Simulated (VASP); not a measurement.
# Rb (P6_3/mmc) in VASP: further runs

Runs on Rb. Level: LDA. Tasks: single point.

All numbers are computed with VASP 6.6.1; they aren't measurements. Logs are shortened: lines on timing, memory, paths and dates and some standing lists are left out, and cuts for length are marked.

**1. The cell of the first run**

Symmetry: P6_3/mmc, No. 194, hexagonal system. The conventional cell has a = 5.089 Å, b = 5.089 Å, c = 16.884 Å, α = 90.00°, β = 90.00°, γ = 120.00°.

This isn't the form of Rb at room conditions, which is bcc.

**2. Single point, LDA**

INCAR reads:

```
SYSTEM = Rb
PREC     = Accurate       ! precision mode
ENCUT    = 500            ! plane-wave cutoff, eV
EDIFF    = 1E-6           ! SCF threshold, eV
ISMEAR   = 1              ! smearing method
SIGMA    = 0.15           ! smearing width, eV
LREAL    = .FALSE.        ! projectors in reciprocal space
LASPH    = .TRUE.         ! aspherical terms in the spheres
NELM     = 120            ! most SCF steps
ALGO     = Normal         ! electronic algorithm
ISIF     = 2              ! what is computed and relaxed
LWAVE    = .FALSE.        ! write WAVECAR
LCHARG   = .FALSE.        ! write CHGCAR
NBANDS   = 26             ! bands
GGA_COMPAT= .FALSE.
```

KPOINTS reads:

```
Automatic mesh
0
G
  5 5 2
  0 0 0
```

POSCAR reads:

```
Rb
1.0
    5.0887797800      0.0000000000      0.0000000000
   -2.5443898900      4.4070125600      0.0000000000
    0.0000000000      0.0000000000     16.8837258800
Rb
4
Direct
    0.0000000000      0.0000000000      0.0000000000
    0.3333333293      0.6666666704      0.7500000000
    0.0000000000      0.0000000000      0.5000000000
    0.6666666687      0.3333333296      0.2500000000
```

Potentials or basis: VASP PAW LDA potentials, release 64 (Rb_sv).

On the command line:

```
$ cat potpaw_LDA.64/Rb_sv/POTCAR > POTCAR
$ mpirun -np 1 vasp_std > vasp.out
```

OUTCAR:

```text
SYSTEM = Rb
   PREC = Accurate
   ENCUT = 500
   EDIFF = 1E-6
   ISMEAR = 1
   LREAL = .FALSE.
   LASPH = .TRUE.
   NELM = 120
   ISIF = 2

 ion  position               nearest neighbor table
   1  0.000  0.000  0.000-   2 5.14   4 5.14   4 5.14   4 5.14   2 5.14   2 5.14
   2  0.333  0.667  0.750-   1 5.14   3 5.14   1 5.14   3 5.14   1 5.14   3 5.14
   3  0.000  0.000  0.500-   2 5.14   4 5.14   4 5.14   4 5.14   2 5.14   2 5.14
   4  0.667  0.333  0.250-   1 5.14   3 5.14   1 5.14   3 5.14   1 5.14   3 5.14

  LATTYP: Found a hexagonal cell.
 ALAT       =     5.0887797800
 C/A-ratio  =     3.3178338639

  Lattice vectors:

 A1 = (   5.0887797800,   0.0000000000,   0.0000000000)
 A2 = (  -2.5443898900,   4.4070125600,   0.0000000000)
 A3 = (   0.0000000000,   0.0000000000,  16.8837258800)

Analysis of symmetry for initial positions (statically):
=====================================================================
 Subroutine PRICEL returns:
 Original cell was already a primitive cell.

 Routine SETGRP: Setting up the symmetry group for a
 hexagonal supercell.

 Subroutine GETGRP returns: Found 24 space group operations
 (whereof 12 operations were pure point group operations)
 out of a pool of 24 trial point group operations.

The static configuration has the point symmetry D_3d.
 The point group associated with its full space group is D_6h.

Analysis of symmetry for dynamics (positions and initial velocities):
=====================================================================
 Subroutine PRICEL returns:
 Original cell was already a primitive cell.

 Routine SETGRP: Setting up the symmetry group for a
 hexagonal supercell.

 Subroutine GETGRP returns: Found 24 space group operations
 (whereof 12 operations were pure point group operations)
 out of a pool of 24 trial point group operations.

The dynamic configuration has the point symmetry D_3d.
 The point group associated with its full space group is D_6h.

 Subroutine INISYM returns: Found 24 space group operations
 (whereof 12 operations are pure point group operations),
 and found     1 'primitive' translations

----------------------------------------------------------------------------------------

                                     Primitive cell

  volume of cell :     378.6398

  direct lattice vectors                    reciprocal lattice vectors
     5.088779780  0.000000000  0.000000000     0.196510764  0.113455542  0.000000000
    -2.544389890  4.407012560  0.000000000     0.000000000  0.226911085  0.000000000
     0.000000000  0.000000000 16.883725880     0.000000000  0.000000000  0.059228633

  length of vectors
     5.088779780  5.088779777 16.883725880     0.226911084  0.226911085  0.059228633

  position of ions in fractional coordinates (direct lattice)
     0.000000000  0.000000000  0.000000000
     0.333333329  0.666666670  0.750000000
     0.000000000  0.000000000  0.500000000
     0.666666669  0.333333330  0.250000000

  ion indices of the primitive-cell ions
   primitive index   ion index
                 1           1
                 2           2
                 3           3
                 4           4

----------------------------------------------------------------------------------------

 KPOINTS: Automatic mesh

Automatic generation of k-mesh.
 Grid dimensions read from file:
 generate k-points for:    5    5    2

 Generating k-lattice:

  Cartesian coordinates                     Fractional coordinates (reciprocal lattice)
     0.039302153  0.022691108  0.000000000     0.200000000  0.000000000  0.000000000
     0.000000000  0.045382217  0.000000000     0.000000000  0.200000000  0.000000000
     0.000000000  0.000000000  0.029614316     0.000000000  0.000000000  0.500000000

  Length of vectors
     0.045382217  0.045382217  0.029614316

  Shift w.r.t. Gamma in fractional coordinates (k-lattice)
     0.000000000  0.000000000  0.000000000

 Subroutine IBZKPT returns following result:
 ===========================================

 Found     10 irreducible k-points:

 Following reciprocal coordinates:
            Coordinates               Weight
  0.000000  0.000000  0.000000      1.000000
  0.200000  0.000000  0.000000      6.000000
  0.400000  0.000000  0.000000      6.000000
  0.200000  0.200000  0.000000      6.000000
  0.400000  0.200000  0.000000      6.000000
  0.000000  0.000000  0.500000      1.000000
  0.200000  0.000000  0.500000      6.000000
  0.400000  0.000000  0.500000      6.000000
  0.200000  0.200000  0.500000      6.000000
  0.400000  0.200000  0.500000      6.000000
   k-points           NKPTS =     10   k-points in BZ     NKDIM =     10   number of bands    NBANDS=     26
   number of dos      NEDOS =    301   number of ions     NIONS =      4
   total plane-waves  NPLWV = 201600
   dimension x,y,z NGX =    40 NGY =   40 NGZ =  126
   dimension x,y,z NGXF=    80 NGYF=   80 NGZF=  252
   ions per type =               4
   NGX,Y,Z   is equivalent  to a cutoff of  13.07, 13.07, 12.41 a.u.
   NGXF,Y,Z  is equivalent  to a cutoff of  26.14, 26.14, 24.81 a.u.
 SYSTEM =  Rb
   PREC   = accura    normal or accurate (medium, high low for compatibility)
   ISTART =      0    job   : 0-new  1-cont  2-samecut
   ICHARG =      2    charge: 1-file 2-atom 10-const
   ISPIN  =      1    spin polarized calculation?
   LNONCOLLINEAR =      F non collinear calculations
   LSORBIT =      F    spin-orbit coupling
   LASPH  =      T    aspherical Exc in radial PAW
   ENCUT  =  500.0 eV  36.75 Ry    6.06 a.u.   9.28  9.28 30.78*2*pi/ulx,y,z
   NELM   =    120;   NELMIN=  2; NELMDL= -5     # of ELM steps
   EDIFF  = 0.1E-05   stopping-criterion for ELM
   LREAL  =      F    real-space projection
   EDIFFG = 0.1E-04   stopping-criterion for IOM
   NSW    =      0    number of steps for IOM
   IBRION =     -1    ionic relax: 0-MD 1-quasi-New 2-CG
   NFREE  =      0    steps in history (QN), initial steepest desc. (CG)
   ISIF   =      2    stress and relaxation
   ISYM   =      2    0-nonsym 1-usesym 2-fastsym
   POTIM  = 0.5000    time-step for ionic-motion
   TEBEG  =    0.0;   TEEND  =   0.0 temperature during run
   PSTRESS=    0.0 pullay stress
   NELECT =      36.0000    total number of electrons
   NUPDOWN=      -1.0000    fix difference up-down
   EMIN   =  10.00;   EMAX   =-10.00  energy-range for DOS
   EFERMI =   0.00;   METHOD = LEGACY
   ISMEAR =     1;   SIGMA  =   0.15  broadening in eV -4-tet -1-fermi 0-gaus
   EFERMI_NEDOS =   21; number of points for ismear=-14 and -15
   IALGO  =     38    algorithm
   IMIX   =      4    mixing-type and parameters
     AMIX     =   0.40;   BMIX     =  1.00
     AMIX_MAG =   1.60;   BMIX_MAG =  1.00
  volume/ion in A,a.u.               =      94.66       638.80
  Fermi-wavevector in a.u.,A,eV,Ry     =   0.747194  1.411993  7.596125  0.558299
  Thomas-Fermi vector in A             =   1.843192
   LORBIT       =      0    0 simple, 1 ext, 2 COOP (PROOUT), +10 PAW based schemes
   GGA     = CA    functional components
   LHFCALC =     F    Hartree Fock is set to
   AEXX    =    0.0000 exact exchange contribution
   IVDW    =     0    specifies the selected vdW correction
   LEPSILON=     F    determine dielectric tensor
   LRPA    =     F    only Hartree local field effects (RPA)
 non-spin polarized calculation
 Methfessel and Paxton  Order N= 1 SIGMA  =   0.15
  energy-cutoff  :      500.00
  volume of cell :      378.64
 maximum number of plane-waves:      9673
 NGX is ok and might be reduce to    40

 number of electron      36.0000000 magnetization

 Free energy of the ion-electron system (eV)
  ---------------------------------------------------
  ext. energy  EPLUGINS =         0.00000000
  ---------------------------------------------------
  free energy    TOTEN  =        -4.18744023 eV

  energy without entropy =       -4.19181108  energy(sigma->0) =       -4.18889718

 E-fermi :  -0.3556     XC(G=0):  -5.5768

 val. band max:       -0.5280574129   @ k =   0.2000   0.0000   0.5000
 cond. band min:      -0.2933833610   @ k =   0.4000   0.0000   0.0000
 fundamental gap:      0.2346740519
 Fermi energy:        -0.3555886755

 k-point     1 :       0.0000    0.0000    0.0000
  band No.  band energies     occupation
      1     -29.1065      2.00000
      2     -29.1052      2.00000
      3     -29.1049      2.00000
      4     -29.1036      2.00000
      5     -13.2937      2.00000
      6     -13.2536      2.00000
[... 18 lines left out ...]
     25       3.0613      0.00000
     26       3.1320      0.00000

 k-point     2 :       0.2000    0.0000    0.0000
  band No.  band energies     occupation
      1     -29.1055      2.00000
      2     -29.1044      2.00000
      3     -29.1041      2.00000
      4     -29.1030      2.00000
      5     -13.2838      2.00000
      6     -13.2592      2.00000
[... 18 lines left out ...]
     25       2.3254     -0.00000
     26       2.3476     -0.00000

 k-point     3 :       0.4000    0.0000    0.0000
  band No.  band energies     occupation
      1     -29.1036      2.00000
      2     -29.1031      2.00000
      3     -29.1028      2.00000
      4     -29.1023      2.00000
      5     -13.2894      2.00000
      6     -13.2883      2.00000
[... 18 lines left out ...]
     25       1.7993     -0.00000
     26       1.8136     -0.00000

 k-point     4 :       0.2000    0.2000    0.0000
  band No.  band energies     occupation
      1     -29.1040      2.00000
      2     -29.1034      2.00000
      3     -29.1031      2.00000
      4     -29.1024      2.00000
      5     -13.2759      2.00000
      6     -13.2754      2.00000
[... 18 lines left out ...]
     25       1.6466     -0.00000
     26       1.9411     -0.00000
[... 90 lines left out ...]
      1     -29.1035      2.00000
      2     -29.1035      2.00000
      3     -29.1025      2.00000
      4     -29.1025      2.00000
      5     -13.2865      2.00000
      6     -13.2865      2.00000
[... 18 lines left out ...]
     25       1.7134     -0.00000
     26       1.7134     -0.00000

 k-point     9 :       0.2000    0.2000    0.5000
  band No.  band energies     occupation
      1     -29.1038      2.00000
      2     -29.1038      2.00000
      3     -29.1026      2.00000
      4     -29.1026      2.00000
      5     -13.2760      2.00000
      6     -13.2760      2.00000
[... 18 lines left out ...]
     25       1.8764     -0.00000
     26       1.8764     -0.00000

 k-point    10 :       0.4000    0.2000    0.5000
  band No.  band energies     occupation
      1     -29.1028      2.00000
      2     -29.1028      2.00000
      3     -29.1023      2.00000
      4     -29.1023      2.00000
      5     -13.2843      2.00000
      6     -13.2843      2.00000
[... 18 lines left out ...]
     25       1.3842     -0.00000
     26       1.3842     -0.00000

------------------------ aborting loop because EDIFF is reached ----------------------------------------

  FORCE on cell =-STRESS in cart. coord.  units (eV):
  Direction    XX          YY          ZZ          XY          YZ          ZX
  --------------------------------------------------------------------------------------
  -------------------------------------------------------------------------------------
  Total       -1.2431653     -1.2431653     -1.0333494      0.0000000      0.0000000      0.0000000
  in kB       -5.2603328     -5.2603328     -4.3725171      0.0000000      0.0000000      0.0000000
  external PRESSURE =      -4.9643942 kB  Pullay stress =       0.0000000 kB

 VOLUME and BASIS-vectors are now :
 -----------------------------------------------------------------------------
  energy-cutoff  :      500.00
  volume of cell :      378.64
      direct lattice vectors                 reciprocal lattice vectors
     5.088779780  0.000000000  0.000000000     0.196510764  0.113455542  0.000000000
    -2.544389890  4.407012560  0.000000000     0.000000000  0.226911085  0.000000000
     0.000000000  0.000000000 16.883725880     0.000000000  0.000000000  0.059228633

 POSITION                                       TOTAL-FORCE (eV/Angst)
 -----------------------------------------------------------------------------------
      0.00000      0.00000      0.00000         0.000000     -0.000000     -0.000000
     -0.00000      2.93801     12.66279        -0.000000     -0.000000      0.000000
      0.00000      0.00000      8.44186         0.000000     -0.000000     -0.000000
      2.54439      1.46900      4.22093         0.000000      0.000000      0.000000
 -----------------------------------------------------------------------------------
    total drift:                                0.000007     -0.000000     -0.000000

  FREE ENERGIE OF THE ION-ELECTRON SYSTEM (eV)
  ---------------------------------------------------
  free  energy   TOTEN  =        -4.1874402294 eV

  energy  without entropy=       -4.1918110833  energy(sigma->0) =       -4.18889718
```

It took 92 s on 1 thread of Intel Xeon (Emerald Rapids), shared host; peak memory 0.35 GiB.

What came out:

* Free energy: -4.1874 eV
* Pressure: -0.5 GPa
* Band gap on the k mesh: zero (bands 18 and 19 overlap by 1.75 eV)

**3. Single point, LDA**

INCAR, as its differences from that of step 2:

```diff
@@ -13,2 +13,3 @@
 LCHARG   = .FALSE.        ! write CHGCAR
+GGA      = CA             ! functional
 NBANDS   = 26             ! bands
```

KPOINTS reads:

```
regular mesh
0
G
  5 5 2
  0 0 0
```

POSCAR is that of step 2.

Potentials or basis: VASP PAW LDA potentials, release 64 (Rb_sv).

On the command line:

```
$ cat potpaw_LDA.64/Rb_sv/POTCAR > POTCAR
$ mpirun -np 1 vasp_std > vasp.out
```

It took 97 s on 1 thread of Intel Xeon (Emerald Rapids), shared host; peak memory 0.36 GiB.

The run converged. Its results:

- Free energy: -4.1874 eV
- Pressure: -0.5 GPa
- Band gap on the k mesh: zero (bands 18 and 19 overlap by 1.75 eV)

Stress tensor (GPa, compression positive):
```
-0.53  0.00  0.00
 0.00 -0.53  0.00
 0.00  0.00 -0.44
```

Levels at points of the mesh, in eV from the Fermi level:
```
           k point  band 15  band 16  band 17  band 18  band 19  band 20  band 21  band 22
(0.00, 0.00, 0.00)   -12.86   -12.86    -1.87    -1.23    -1.23     0.12     0.72     2.28
(0.00, 0.00, 0.50)   -12.86   -12.86    -1.70    -1.70    -0.52    -0.52     1.40     1.40
```

**4. Single point, LDA**

INCAR reads:

```
ALGO = Normal ; EDIFF = 1E-6
ENCUT = 500 ; GGA_COMPAT = False
ISIF = 2 ; ISMEAR = 1
LASPH = True ; LCHARG = False
LREAL = False ; LWAVE = False
NBANDS = 26 ; NELM = 120
PREC = Accurate ; SIGMA = 0.15
```

KPOINTS reads:

```
k-points
0
Gamma
  5 5 2
```

POSCAR is that of step 3.

On the command line:

```
$ cat potpaw_LDA.64/Rb_sv/POTCAR > POTCAR
$ mpirun -np 1 vasp_std > vasp.out
```

It took 1.8 min on 1 thread of Intel Xeon (Emerald Rapids), shared host; peak memory 0.35 GiB.

Results (log left out):

| Item | Value |
| --- | --- |
| Free energy | -4.1874 eV |
| Pressure | -0.5 GPa |
| Band gap on the k mesh | zero (bands 18 and 19 overlap by 1.75 eV) |

Stress tensor (GPa, compression positive):
```
-0.53  0.00  0.00
 0.00 -0.53  0.00
 0.00  0.00 -0.44
```

Levels at points of the mesh, in eV from the Fermi level:
```
           k point  band 16  band 17  band 18  band 19  band 20  band 21
(0.00, 0.00, 0.00)   -12.86    -1.87    -1.23    -1.23     0.12     0.72
(0.00, 0.00, 0.50)   -12.86    -1.70    -1.70    -0.52    -0.52     1.40
```

The gap in the log of VASP goes by the Fermi energy; the results here count the filled bands.